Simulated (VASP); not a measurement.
# ZnSe (Imm2) in VASP: notebook

Runs on ZnSe. Level: PBEsol. Tasks: single point, relaxation of the atoms.

Program: VASP 6.6.1. These are calculated values, not measurements. Logs are shortened: lines on timing, memory, paths and dates and some standing lists are left out, and cuts for length are marked.

## (1) The cell of the first run

The structure is orthorhombic, space group Imm2 (No. 44). Conventional cell: a = 3.960 Å, b = 4.023 Å, c = 5.690 Å, α = 90.00°, β = 90.00°, γ = 90.00°. Zn (site symmetry mm2) has 4 Se at 2.45 Å within 3.2 Å. Within 3.2 Å of Se (site symmetry mm2) lie 4 Zn at 2.45 Å.

## (2) Single point, PBEsol (strained cell)

The input, INCAR:

```
PREC = Accurate ; ENCUT = 500
EDIFF = 1E-6 ; ISMEAR = 0
SIGMA = 0.02 ; LREAL = F
LASPH = T ; NELM = 120
ALGO = Normal ; ISIF = 2
LWAVE = F ; LCHARG = F
GGA = PS ; NBANDS = 16
GGA_COMPAT = F
```

The input, KPOINTS:

```
regular mesh
0
Gamma
  8 8 8
```

The input, POSCAR:

```
ZnSe
1.0
   -0.0225336173      2.8223355700      2.8448691873
    2.8223355700     -0.0225336173      2.8448691873
    2.7998019527      2.7998019527      0.0000000000
Zn Se
1 1
Direct
   -0.0013414996     -0.0013414996      0.0013414996
    0.2513414996      0.2513414996      0.2486585004
```

Potentials or basis: VASP PAW PBE potentials, release 64 (Zn, Se).

Run with:

```sh
cat potpaw_PBE.64/Zn/POTCAR potpaw_PBE.64/Se/POTCAR > POTCAR
mpirun -np 1 vasp_std > vasp.out
```

OUTCAR:

```text
PREC = Accurate
   ENCUT = 500
   EDIFF = 1E-6
   ISMEAR = 0
   LREAL = F
   LASPH = T
   NELM = 120
   ISIF = 2
   GGA = PS

 ion  position               nearest neighbor table
   1  0.999  0.999  0.001-   2 2.45   2 2.45   2 2.45   2 2.45
   2  0.251  0.251  0.249-   1 2.45   1 2.45   1 2.45   1 2.45

  LATTYP: Found a body centered orthorhombic cell.
 ALAT       =     3.9595178935
 B/A-ratio  =     1.0160965795
 C/A-ratio  =     1.4369775634

  Lattice vectors:

 A1 = (   0.0225336173,  -2.8223355700,  -2.8448691873)
 A2 = (  -0.0225336173,   2.8223355700,  -2.8448691873)
 A3 = (   2.8223355700,  -0.0225336173,   2.8448691873)

Analysis of symmetry for initial positions (statically):
=====================================================================
 Subroutine PRICEL returns:
 Original cell was already a primitive cell.

 Routine SETGRP: Setting up the symmetry group for a
 body centered orthorhombic supercell.

 Subroutine GETGRP returns: Found  4 space group operations
 (whereof  4 operations were pure point group operations)
 out of a pool of  8 trial point group operations.

The static configuration has the point symmetry C_2v.

Analysis of symmetry for dynamics (positions and initial velocities):
=====================================================================
 Subroutine PRICEL returns:
 Original cell was already a primitive cell.

 Routine SETGRP: Setting up the symmetry group for a
 body centered orthorhombic supercell.

 Subroutine GETGRP returns: Found  4 space group operations
 (whereof  4 operations were pure point group operations)
 out of a pool of  8 trial point group operations.

The dynamic configuration has the point symmetry C_2v.

 Subroutine INISYM returns: Found  4 space group operations
 (whereof  4 operations are pure point group operations),
 and found     1 'primitive' translations

----------------------------------------------------------------------------------------

                                     Primitive cell

  volume of cell :      45.3192

  direct lattice vectors                    reciprocal lattice vectors
    -0.022533617  2.822335570  2.844869187    -0.175755006  0.175755006  0.175755006
     2.822335570 -0.022533617  2.844869187     0.175755006 -0.175755006  0.175755006
     2.799801953  2.799801953  0.000000000     0.178584060  0.178584060 -0.175755006

  length of vectors
     4.007413945  4.007413945  3.959517893     0.304416599  0.304416599  0.307691981

[... 74 lines left out ...]
   ISPIN  =      1    spin polarized calculation?
   LNONCOLLINEAR =      F non collinear calculations
   LSORBIT =      F    spin-orbit coupling
   LASPH  =      T    aspherical Exc in radial PAW
   ENCUT  =  500.0 eV  36.75 Ry    6.06 a.u.   7.31  7.31  7.22*2*pi/ulx,y,z
   NELM   =    120;   NELMIN=  2; NELMDL= -5     # of ELM steps
   EDIFF  = 0.1E-05   stopping-criterion for ELM
   LREAL  =      F    real-space projection
   EDIFFG = 0.1E-04   stopping-criterion for IOM
   NSW    =      0    number of steps for IOM
   IBRION =     -1    ionic relax: 0-MD 1-quasi-New 2-CG
   NFREE  =      0    steps in history (QN), initial steepest desc. (CG)
   ISIF   =      2    stress and relaxation
   ISYM   =      2    0-nonsym 1-usesym 2-fastsym
   POTIM  = 0.5000    time-step for ionic-motion
   TEBEG  =    0.0;   TEEND  =   0.0 temperature during run
   PSTRESS=    0.0 pullay stress
   NELECT =      18.0000    total number of electrons
   NUPDOWN=      -1.0000    fix difference up-down
   EMIN   =  10.00;   EMAX   =-10.00  energy-range for DOS
   EFERMI =   0.00;   METHOD = LEGACY
   ISMEAR =     0;   SIGMA  =   0.02  broadening in eV -4-tet -1-fermi 0-gaus
   EFERMI_NEDOS =   21; number of points for ismear=-14 and -15
   IALGO  =     38    algorithm
   IMIX   =      4    mixing-type and parameters
     AMIX     =   0.40;   BMIX     =  1.00
     AMIX_MAG =   1.60;   BMIX_MAG =  1.00
  volume/ion in A,a.u.               =      22.66       152.91
  Fermi-wavevector in a.u.,A,eV,Ry     =   1.203386  2.274070 19.703119  1.448138
  Thomas-Fermi vector in A             =   2.339141
   LORBIT       =      0    0 simple, 1 ext, 2 COOP (PROOUT), +10 PAW based schemes
   GGA     = PS    functional components
   LHFCALC =     F    Hartree Fock is set to
   AEXX    =    0.0000 exact exchange contribution
   IVDW    =     0    specifies the selected vdW correction
   LEPSILON=     F    determine dielectric tensor
   LRPA    =     F    only Hartree local field effects (RPA)
 non-spin polarized calculation
 Gauss-broadening in eV      SIGMA  =   0.02
  energy-cutoff  :      500.00
  volume of cell :       45.32
 maximum number of plane-waves:      1175
 NGX is ok and might be reduce to    30
   NGX = 15   NGY = 15   NGZ = 15

 number of electron      18.0000007 magnetization

 Free energy of the ion-electron system (eV)
  ---------------------------------------------------
  ext. energy  EPLUGINS =         0.00000000
  ---------------------------------------------------
  free energy    TOTEN  =        -6.77072097 eV

  energy without entropy =       -6.77072097  energy(sigma->0) =       -6.77072097

 E-fermi :   1.7389     XC(G=0):  -9.5459

 val. band max:        1.5825842285   @ k =   0.0000   0.0000   0.0000
 cond. band min:       2.7093776683   @ k =   0.0000   0.0000   0.0000
 fundamental gap:      1.1267934398
 Fermi energy:         1.7389421021

 k-point     1 :       0.0000    0.0000    0.0000
  band No.  band energies     occupation
      1     -11.7883      2.00000
      2      -5.0493      2.00000
      3      -5.0492      2.00000
      4      -5.0416      2.00000
      5      -4.6724      2.00000
      6      -4.6706      2.00000
[... 433 lines left out ...]
      3      -4.9808      2.00000
      4      -4.9758      2.00000
      5      -4.6882      2.00000
      6      -4.6583      2.00000
[... 8 lines left out ...]
     15      13.0014      0.00000
     16      13.5415      0.00000

 [... further k-points ...]
[... 5 lines left out ...]
  --------------------------------------------------------------------------------------
  -------------------------------------------------------------------------------------
  Total       -0.1498492     -0.1498492     -0.2340466      0.1791316      0.0000000      0.0000000
  in kB       -5.2976498     -5.2976498     -8.2742960      6.3328762      0.0000000      0.0000000
  external PRESSURE =      -6.2898652 kB  Pullay stress =       0.0000000 kB

 VOLUME and BASIS-vectors are now :
 -----------------------------------------------------------------------------
  energy-cutoff  :      500.00
  volume of cell :       45.32
      direct lattice vectors                 reciprocal lattice vectors
    -0.022533617  2.822335570  2.844869187    -0.175755006  0.175755006  0.175755006
     2.822335570 -0.022533617  2.844869187     0.175755006 -0.175755006  0.175755006
     2.799801953  2.799801953  0.000000000     0.178584060  0.178584060 -0.175755006

 POSITION                                       TOTAL-FORCE (eV/Angst)
 -----------------------------------------------------------------------------------
      2.79980      2.79980      5.68211         0.000000      0.000000     -0.000898
      1.39990      1.39990      1.43007         0.000000      0.000000      0.000898
 -----------------------------------------------------------------------------------
    total drift:                               -0.000002     -0.000002      0.000336

  FREE ENERGIE OF THE ION-ELECTRON SYSTEM (eV)
  ---------------------------------------------------
  free  energy   TOTEN  =        -6.7707209664 eV

  energy  without entropy=       -6.7707209664  energy(sigma->0) =       -6.77072097
```

OSZICAR:

```text
N       E                     dE             d eps       ncg     rms          rms(c)
DAV:   1     0.836514623689E+02    0.83651E+02   -0.85347E+03  3040   0.124E+03
DAV:   2    -0.182634261255E+01   -0.85478E+02   -0.80727E+02  3368   0.246E+02
DAV:   3    -0.703575743429E+01   -0.52094E+01   -0.51892E+01  3800   0.599E+01
DAV:   4    -0.707523017214E+01   -0.39473E-01   -0.39470E-01  3632   0.553E+00
DAV:   5    -0.707541588306E+01   -0.18571E-03   -0.18571E-03  3928   0.350E-01    0.470E+00
DAV:   6    -0.679271196244E+01    0.28270E+00   -0.62834E-01  4072   0.271E+01    0.366E+00
DAV:   7    -0.677349735918E+01    0.19215E-01   -0.16350E-01  3632   0.380E+00    0.159E+00
DAV:   8    -0.677087102941E+01    0.26263E-02   -0.39272E-03  4112   0.663E-01    0.424E-01
DAV:   9    -0.677067479583E+01    0.19623E-03   -0.83878E-04  3544   0.299E-01    0.643E-02
DAV:  10    -0.677073239495E+01   -0.57599E-04   -0.20462E-04  3960   0.173E-01    0.215E-02
DAV:  11    -0.677072060453E+01    0.11790E-04   -0.36374E-05  4184   0.855E-02    0.383E-03
DAV:  12    -0.677072096639E+01   -0.36186E-06   -0.56929E-06  3792   0.159E-02
   1 F= -.67707210E+01 E0= -.67707210E+01  d E =-.629999E-31
```

stdout:

```text
POSCAR found type information on POSCAR ZnSe
 POSCAR found :  2 types and       2 ions
 scaLAPACK will be used
 -----------------------------------------------------------------------------
|                                                                             |
|                                                                             |
|     You enforced a specific xc type in the INCAR file but a different       |
|     I HOPE YOU KNOW WHAT YOU ARE DOING!                                     |
|                                                                             |
 -----------------------------------------------------------------------------

 LDA part: xc-table for (Slater+PW92), standard interpolation
 POSCAR, INCAR and KPOINTS ok, starting setup
 FFT: planning ... GRIDC
 FFT: planning ... GRID_SOFT
 FFT: planning ... GRID
 WAVECAR not read
 entering main loop
```

It took 75 s on 1 thread of Intel Xeon 8259CL, shared host; peak memory 0.21 GiB.

What came out:

| Quantity | Value |
| --- | --- |
| Free energy | -6.7707 eV |
| Pressure | -0.6 GPa |
| Band gap on the k mesh | 1.13 eV |

Caveat: the cell differs from its parent crystal (strained cell); the PAW data sets were made with another functional, which shifts forces and pressure a little.

(Part 1 of 2 ends here.)
